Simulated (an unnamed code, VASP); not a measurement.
# One calculation of ZnO, two programs

The input INCAR:

```
ALGO = Normal
DIPOL = 0.5 0.5 0.409
EDIFF = 1E-6
ENCUT = 520
GGA = PE
GGA_COMPAT = F
IDIPOL = 3
ISIF = 2
ISMEAR = 0
IVDW = 12
LASPH = T
LCHARG = T
LDIPOL = T
LELF = T
LREAL = F
LVACPOTAV = T
LVHAR = T
LWAVE = F
NBANDS = 26
NELM = 120
NELMDL = -8
PREC = Accurate
SIGMA = 0.05
```

The input KPOINTS:

```
k-points
0
Gamma
  9 9 1
```

Contents of POSCAR:

```
ZnO
1.0
    3.2718507611      0.0000000000      0.0000000000
   -1.6359253806      2.8335058765      0.0000000000
    0.0000000000      0.0000000000     17.5000000000
Zn O
2 2
Direct
    0.3333333333      0.6666666667      0.2571428571
    0.3333333333      0.6666666667      0.5600000000
    0.6666666667      0.3333333333      0.2571428571
    0.6666666667      0.3333333333      0.5600000000
```

Input for the unnamed code:

```yaml
crystal:
  lattice:
    - [3.2718507611, 0.0, 0.0]
    - [-1.6359253806, 2.8335058765, 0.0]
    - [0.0, 0.0, 17.5]
  atoms:
    - { symbol: Zn, position: [0.3333333333, 0.6666666667, 0.2571428571] }
    - { symbol: O, position: [0.6666666667, 0.3333333333, 0.2571428571] }
    - { symbol: Zn, position: [0.3333333333, 0.6666666667, 0.56] }
    - { symbol: O, position: [0.6666666667, 0.3333333333, 0.56] }
basis:
  ecutwfc: 420
kpoints:
  mp_grid: { grid: [9, 9, 1] }
hamiltonian:
  xc: pbe
  pseudopotentials: { kind: paw, paw: { folder: soft_1 } }
  dispersion: d3bj
scf:
  occupations: { method: gaussian, width: 0.05 }
output:
  forces: true
  eigenvalues: true
efield:
  axis: 3
  dipole_correction: true
  ramp_width: 0.04
```

Alike in both runs: task single point; functional PBE; dispersion D3(BJ); k mesh 9 × 9 × 1; occupations gaussian, width 0.05 eV; no spin polarisation.

|  | VASP | unnamed code |
| --- | --- | --- |
| version | VASP 6.6.1 | unnamed code |
| potentials or method | VASP PAW PBE potentials, release 64 (Zn, O), cutoff 520 eV | scalar-relativistic, plane waves, PAW |
| valence electrons in the cell | 36 | 36 |

```csv
,VASP,unnamed code,unnamed code less VASP
gap on the k mesh at the Fermi level (eV),1.49,1.48,-0.009
least direct gap on the mesh (eV),1.49,1.48,-0.009
rms of the force components (eV/Å),0.010,0.011,+0.0005
```

Cost of the runs:

- unnamed code: 4.2 s of wall time on 1 thread of an AMD EPYC 7R43 (Zen 3), started by `dft run input.yaml --threads 1 --pin off --max-ram 3072MiB --backend cpu --events-out ev --progress --plain --runs-dir out`.

Each time is that of a single run on a shared host, so it is rough. A time includes anything else that the run computed. The unnamed code was a development build. These times show the scale of the cost.
